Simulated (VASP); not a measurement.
# Mg4S (Pm-3m) in VASP: notebook

Runs on Mg4S. Level: PBE. Tasks: single point, relaxation of cell and atoms.

Program: VASP 6.6.1. These are calculated values, not measurements. Logs are shortened: lines on timing, memory, paths and dates and some standing lists are left out, and cuts for length are marked.

## (1) The cell of the first run

It takes space group Pm-3m (No. 221, cubic). The conventional cell has a = 4.935 Å, b = 4.935 Å, c = 4.935 Å, α = 90.00°, β = 90.00°, γ = 90.00°. Within 3.3 Å of Mg (site symmetry 4/mmm) lie 2 S at 2.47 Å. Mg (site symmetry m-3m) has 12 Mg at 3.49 Å and 8 S at 4.27 Å within 4.6 Å. Within 3.3 Å of S (site symmetry m-3m) lie 6 Mg at 2.47 Å.

The cell was generated, and may not be a known phase.

## (2) Single point, PBE

The input, INCAR:

```
SYSTEM = Mg4S
  PREC = Accurate
  ENCUT = 600
  EDIFF = 1E-6
  ISMEAR = 0
  SIGMA = 0.2
  LREAL = .FALSE.
  LASPH = .TRUE.
  NELM = 120
  ALGO = Normal
  ISIF = 2
  LWAVE = .FALSE.
  LCHARG = .TRUE.
  GGA = PE
  LELF = .TRUE.
  LVHAR = .TRUE.
  NBANDS = 15
  GGA_COMPAT = .FALSE.
```

The input, KPOINTS:

```
Automatic mesh
0
G
  4 4 4
  0 0 0
```

The input, POSCAR:

```
Mg4S
1.0
    4.9348692286      0.0000000000      0.0000000000
    0.0000000000      4.9348692286      0.0000000000
    0.0000000000      0.0000000000      4.9348692286
Mg S
4 1
Direct
    0.0000000000      0.5000000000      0.5000000000
    0.5000000000      0.5000000000      0.0000000000
    0.5000000000      0.0000000000      0.5000000000
    0.0000000000      0.0000000000      0.0000000000
    0.5000000000      0.5000000000      0.5000000000
```

Potentials or basis: VASP PAW PBE potentials, release 64 (Mg, S).

Started as:

```console
> cat potpaw_PBE.64/Mg/POTCAR potpaw_PBE.64/S/POTCAR > POTCAR
> mpirun -np 1 vasp_std > vasp.out
```

OUTCAR:

```text
SYSTEM = Mg4S
   PREC = Accurate
   ENCUT = 600
   EDIFF = 1E-6
   ISMEAR = 0
   LREAL = .FALSE.
   LASPH = .TRUE.
   NELM = 120
   ISIF = 2
   GGA = PE

 ion  position               nearest neighbor table
   1  0.000  0.500  0.500-   5 2.47   5 2.47   4 3.49   2 3.49   2 3.49   4 3.49   3 3.49   4 3.49
                             4 3.49   2 3.49   3 3.49   3 3.49   2 3.49   3 3.49
   2  0.500  0.500  0.000-   5 2.47   5 2.47   4 3.49   1 3.49   1 3.49   3 3.49   3 3.49   3 3.49
                             4 3.49   3 3.49   1 3.49   4 3.49   1 3.49   4 3.49
   3  0.500  0.000  0.500-   5 2.47   5 2.47   4 3.49   1 3.49   2 3.49   4 3.49   1 3.49   2 3.49
                             2 3.49   2 3.49   1 3.49   4 3.49   4 3.49   1 3.49
   4  0.000  0.000  0.000-   1 3.49   2 3.49   3 3.49   1 3.49   3 3.49   1 3.49   2 3.49   1 3.49
                             2 3.49   3 3.49   3 3.49   2 3.49
   5  0.500  0.500  0.500-   1 2.47   2 2.47   3 2.47   2 2.47   3 2.47   1 2.47

  LATTYP: Found a simple cubic cell.
 ALAT       =     4.9348692286

  Lattice vectors:

 A1 = (   4.9348692286,   0.0000000000,   0.0000000000)
 A2 = (   0.0000000000,   4.9348692286,   0.0000000000)
 A3 = (   0.0000000000,   0.0000000000,   4.9348692286)

Analysis of symmetry for initial positions (statically):
=====================================================================
 Subroutine PRICEL returns:
 Original cell was already a primitive cell.

 Routine SETGRP: Setting up the symmetry group for a
 simple cubic supercell.

 Subroutine GETGRP returns: Found 48 space group operations
 (whereof 48 operations were pure point group operations)
 out of a pool of 48 trial point group operations.

The static configuration has the point symmetry O_h .

Analysis of symmetry for dynamics (positions and initial velocities):
=====================================================================
 Subroutine PRICEL returns:
 Original cell was already a primitive cell.

 Routine SETGRP: Setting up the symmetry group for a
 simple cubic supercell.

 Subroutine GETGRP returns: Found 48 space group operations
 (whereof 48 operations were pure point group operations)
 out of a pool of 48 trial point group operations.

The dynamic configuration has the point symmetry O_h .

 Subroutine INISYM returns: Found 48 space group operations
 (whereof 48 operations are pure point group operations),
 and found     1 'primitive' translations

----------------------------------------------------------------------------------------

                                     Primitive cell

  volume of cell :     120.1785

  direct lattice vectors                    reciprocal lattice vectors
     4.934869229  0.000000000  0.000000000     0.202639615  0.000000000  0.000000000
     0.000000000  4.934869229  0.000000000     0.000000000  0.202639615  0.000000000
     0.000000000  0.000000000  4.934869229     0.000000000  0.000000000  0.202639615

  length of vectors
     4.934869229  4.934869229  4.934869229     0.202639615  0.202639615  0.202639615

  position of ions in fractional coordinates (direct lattice)
     0.000000000  0.500000000  0.500000000
     0.500000000  0.500000000  0.000000000
     0.500000000  0.000000000  0.500000000
     0.000000000  0.000000000  0.000000000
     0.500000000  0.500000000  0.500000000

  ion indices of the primitive-cell ions
   primitive index   ion index
                 1           1
                 2           2
                 3           3
                 4           4
                 5           5

----------------------------------------------------------------------------------------

 KPOINTS: Automatic mesh

Automatic generation of k-mesh.
 Grid dimensions read from file:
 generate k-points for:    4    4    4

 Generating k-lattice:

  Cartesian coordinates                     Fractional coordinates (reciprocal lattice)
     0.050659904  0.000000000  0.000000000     0.250000000  0.000000000  0.000000000
     0.000000000  0.050659904  0.000000000     0.000000000  0.250000000  0.000000000
     0.000000000  0.000000000  0.050659904     0.000000000  0.000000000  0.250000000

  Length of vectors
     0.050659904  0.050659904  0.050659904

  Shift w.r.t. Gamma in fractional coordinates (k-lattice)
     0.000000000  0.000000000  0.000000000

 Subroutine IBZKPT returns following result:
 ===========================================

 Found     10 irreducible k-points:

 Following reciprocal coordinates:
            Coordinates               Weight
  0.000000  0.000000  0.000000      1.000000
  0.250000  0.000000  0.000000      6.000000
  0.500000  0.000000  0.000000      3.000000
  0.250000  0.250000  0.000000     12.000000
  0.500000  0.250000  0.000000     12.000000
  0.500000  0.500000  0.000000      3.000000
  0.250000  0.250000  0.250000      8.000000
  0.500000  0.250000  0.250000     12.000000
  0.500000  0.500000  0.250000      6.000000
  0.500000  0.500000  0.500000      1.000000
   k-points           NKPTS =     10   k-points in BZ     NKDIM =     10   number of bands    NBANDS=     15
   number of dos      NEDOS =    301   number of ions     NIONS =      5
   total plane-waves  NPLWV =  64000
   dimension x,y,z NGX =    40 NGY =   40 NGZ =   40
   dimension x,y,z NGXF=    80 NGYF=   80 NGZF=   80
   ions per type =               4   1
   NGX,Y,Z   is equivalent  to a cutoff of  13.48, 13.48, 13.48 a.u.
   NGXF,Y,Z  is equivalent  to a cutoff of  26.95, 26.95, 26.95 a.u.
 SYSTEM =  Mg4S
   PREC   = accura    normal or accurate (medium, high low for compatibility)
   ISTART =      0    job   : 0-new  1-cont  2-samecut
   ICHARG =      2    charge: 1-file 2-atom 10-const
   ISPIN  =      1    spin polarized calculation?
   LNONCOLLINEAR =      F non collinear calculations
   LSORBIT =      F    spin-orbit coupling
   LASPH  =      T    aspherical Exc in radial PAW
   ENCUT  =  600.0 eV  44.10 Ry    6.64 a.u.   9.86  9.86  9.86*2*pi/ulx,y,z
   NELM   =    120;   NELMIN=  2; NELMDL= -5     # of ELM steps
   EDIFF  = 0.1E-05   stopping-criterion for ELM
   LREAL  =      F    real-space projection
   EDIFFG = 0.1E-04   stopping-criterion for IOM
   NSW    =      0    number of steps for IOM
   IBRION =     -1    ionic relax: 0-MD 1-quasi-New 2-CG
   NFREE  =      0    steps in history (QN), initial steepest desc. (CG)
   ISIF   =      2    stress and relaxation
   ISYM   =      2    0-nonsym 1-usesym 2-fastsym
   POTIM  = 0.5000    time-step for ionic-motion
   TEBEG  =    0.0;   TEEND  =   0.0 temperature during run
   PSTRESS=    0.0 pullay stress
   NELECT =      14.0000    total number of electrons
   NUPDOWN=      -1.0000    fix difference up-down
   EMIN   =  10.00;   EMAX   =-10.00  energy-range for DOS
   EFERMI =   0.00;   METHOD = LEGACY
   ISMEAR =     0;   SIGMA  =   0.20  broadening in eV -4-tet -1-fermi 0-gaus
   EFERMI_NEDOS =   21; number of points for ismear=-14 and -15
   IALGO  =     38    algorithm
   IMIX   =      4    mixing-type and parameters
     AMIX     =   0.40;   BMIX     =  1.00
     AMIX_MAG =   1.60;   BMIX_MAG =  1.00
  volume/ion in A,a.u.               =      24.04       162.20
  Fermi-wavevector in a.u.,A,eV,Ry     =   0.799543  1.510917  8.697784  0.639269
  Thomas-Fermi vector in A             =   1.906667
   LORBIT       =      0    0 simple, 1 ext, 2 COOP (PROOUT), +10 PAW based schemes
   GGA     = PE    functional components
   LHFCALC =     F    Hartree Fock is set to
   AEXX    =    0.0000 exact exchange contribution
   IVDW    =     0    specifies the selected vdW correction
   LEPSILON=     F    determine dielectric tensor
   LRPA    =     F    only Hartree local field effects (RPA)
 non-spin polarized calculation
 Gauss-broadening in eV      SIGMA  =   0.20
  energy-cutoff  :      600.00
  volume of cell :      120.18
 maximum number of plane-waves:      4032
 NGX is ok and might be reduce to    40

 number of electron      14.0000001 magnetization

 Free energy of the ion-electron system (eV)
  ---------------------------------------------------
  ext. energy  EPLUGINS =         0.00000000
  ---------------------------------------------------
  free energy    TOTEN  =       -10.99269331 eV

  energy without entropy =      -10.96077048  energy(sigma->0) =      -10.97673189

 E-fermi :   2.9502     XC(G=0):  -8.3872

 val. band max:        2.8162261027   @ k =   0.5000   0.2500   0.0000
 cond. band min:       3.1296119250   @ k =   0.2500   0.0000   0.0000
 fundamental gap:      0.3133858223
 Fermi energy:         2.9502086068

 k-point     1 :       0.0000    0.0000    0.0000
  band No.  band energies     occupation
      1     -11.5824      2.00000
      2      -2.2809      2.00000
      3      -2.2809      2.00000
      4      -2.2809      2.00000
      5      -1.6255      2.00000
      6       2.7685      1.80104
      7       2.7685      1.80104
      8       4.6616      0.00000
      9       4.6616      0.00000
     10       4.6616      0.00000
     11       6.9353      0.00000
     12       6.9353      0.00000
     13       6.9353      0.00000
     14       6.9521      0.00000
     15       8.2523      0.00000
[... 145 lines left out ...]
 k-point    10 :       0.5000    0.5000    0.5000
  band No.  band energies     occupation
      1     -11.3563      2.00000
      2      -2.9149      2.00000
      3      -2.9149      2.00000
      4      -2.9149      2.00000
      5       1.3089      2.00000
      6       1.3089      2.00000
      7       1.3089      2.00000
      8       1.6937      2.00000
      9       5.2403      0.00000
     10       5.2403      0.00000
     11       5.2403      0.00000
     12       7.6601      0.00000
     13       8.6380      0.00000
     14       8.6380      0.00000
     15      10.7864      0.00000

------------------------ aborting loop because EDIFF is reached ----------------------------------------

  FORCE on cell =-STRESS in cart. coord.  units (eV):
  Direction    XX          YY          ZZ          XY          YZ          ZX
  --------------------------------------------------------------------------------------
  -------------------------------------------------------------------------------------
  Total        0.0644673      0.0644673      0.0644673     -0.0000000     -0.0000000      0.0000000
  in kB        0.8594555      0.8594555      0.8594555     -0.0000000     -0.0000000      0.0000000
  external PRESSURE =       0.8594555 kB  Pullay stress =       0.0000000 kB

 VOLUME and BASIS-vectors are now :
 -----------------------------------------------------------------------------
  energy-cutoff  :      600.00
  volume of cell :      120.18
      direct lattice vectors                 reciprocal lattice vectors
     4.934869229  0.000000000  0.000000000     0.202639615  0.000000000  0.000000000
     0.000000000  4.934869229  0.000000000     0.000000000  0.202639615  0.000000000
     0.000000000  0.000000000  4.934869229     0.000000000  0.000000000  0.202639615

 POSITION                                       TOTAL-FORCE (eV/Angst)
 -----------------------------------------------------------------------------------
      0.00000      2.46743      2.46743         0.000000      0.000000      0.000000
      2.46743      2.46743      0.00000         0.000000      0.000000      0.000000
      2.46743      0.00000      2.46743         0.000000      0.000000      0.000000
      0.00000      0.00000      0.00000         0.000000      0.000000      0.000000
      2.46743      2.46743      2.46743         0.000000      0.000000      0.000000
 -----------------------------------------------------------------------------------
    total drift:                                0.000000      0.000000     -0.000000

  FREE ENERGIE OF THE ION-ELECTRON SYSTEM (eV)
  ---------------------------------------------------
  free  energy   TOTEN  =       -10.9926933073 eV

  energy  without entropy=      -10.9607704781  energy(sigma->0) =      -10.97673189
```

Run time: 48 s. Hardware: 1 thread of Intel Xeon 8481C, shared host; peak memory 0.23 GiB.

What came out:

```
Free energy            : -10.9927 eV
Pressure               : 0.1 GPa
Band gap on the k mesh : zero (bands 7 and 8 overlap by 2.04 eV)
```

## (3) Relaxation of cell and atoms, PBE

This run uses another cell than the first one, of 16.33 Å³/atom.

The input, INCAR:

```
  ALGO = Normal
  EDIFF = 1E-7
  EDIFFG = -0.08
  ENCUT = 600
  GGA = PE
  GGA_COMPAT = F
  IBRION = 2
  ISIF = 3
  ISMEAR = 0
  LASPH = T
  LCHARG = F
  LREAL = F
  LWAVE = F
  NELM = 120
  NELMIN = 4
  NSW = 36
  PREC = Accurate
  SIGMA = 0.2
```

The input, KPOINTS:

```
k-points
0
Gamma
  4 4 4
```

POSCAR, as its differences from that of step 2:

```diff
@@ -2,5 +2,5 @@
 1.0
-    4.9348692286      0.0000000000      0.0000000000
-    0.0000000000      4.9348692286      0.0000000000
-    0.0000000000      0.0000000000      4.9348692286
+    4.3387201300      0.0000000000      0.0000000000
+    0.0000000000      4.3387201300      0.0000000000
+    0.0000000000      0.0000000000      4.3387201300
 Mg S
```

Potentials or basis: VASP PAW PBE potentials, release 64 (Mg, S).

Started as:

```console
> cat potpaw_PBE.64/Mg/POTCAR potpaw_PBE.64/S/POTCAR > POTCAR
> mpirun -np 1 vasp_std > vasp.out
```

Wall time 37 s (1 thread of Intel Xeon (Emerald Rapids), shared host); peak memory 0.21 GiB.

Results (log left out):

```yaml
Free_energy: -10.9879 eV
Relaxed_volume: 23.82 Å³/atom
Relaxed_cell: a = 4.920 Å, b = 4.920 Å, c = 4.920 Å, α = 90.00°, β = 90.00°, γ = 90.00°
Space_group_after_relaxing_to_0.1_Å: Pm-3m (No. 221)
Energy_gained_by_relaxing: 576.0 meV/atom
Ionic_steps: 3
Pressure_after_relaxing: 0.4 GPa
Band_gap_on_the_k_mesh: zero (bands 7 and 8 overlap by 2.03 eV)
```

The path:
| step | energy change (eV) | largest force (eV/Å) | pressure (GPa) | volume (Å³) |
| --- | --- | --- | --- | --- |
| 1 | 0.0000 | 0.0000 | 33.14 | 81.67 |
| 2 | -2.8243 | 0.0000 | -2.16 | 128.48 |
| 3 | -2.8798 | 0.0000 | 0.45 | 119.09 |

Final structure:
```xyz
5
Lattice="4.9199 0.0000 0.0000 0.0000 4.9199 0.0000 0.0000 0.0000 4.9199" Properties=species:S:1:pos:R:3 pbc="T T T"
Mg    0.0000    2.4599    2.4599
Mg    2.4599    2.4599    0.0000
Mg    2.4599    0.0000    2.4599
Mg    0.0000    0.0000    0.0000
S     2.4599    2.4599    2.4599
```

Levels at points of the mesh, in eV from the Fermi level:
```
           k point  band 5  band 6  band 7  band 8  band 9  band 10
(0.00, 0.00, 0.00)   -4.59   -0.18   -0.18    1.72    1.72     1.72
(0.50, 0.00, 0.00)   -2.63   -2.08    0.78    0.78    0.98     1.77
(0.50, 0.50, 0.00)   -2.98   -0.38   -0.33   -0.33    1.80     1.80
(0.50, 0.50, 0.50)   -1.66   -1.66   -1.66   -1.26    2.32     2.32
```

Caveat: the k points lie up to 0.32 Å⁻¹ apart in the final cell, too coarse for converged energies and pressures of a metal; the volume moved by over 15 % at a fixed basis, so the end points are rough.

The gap in the log of VASP goes by the Fermi energy; the results here count the filled bands.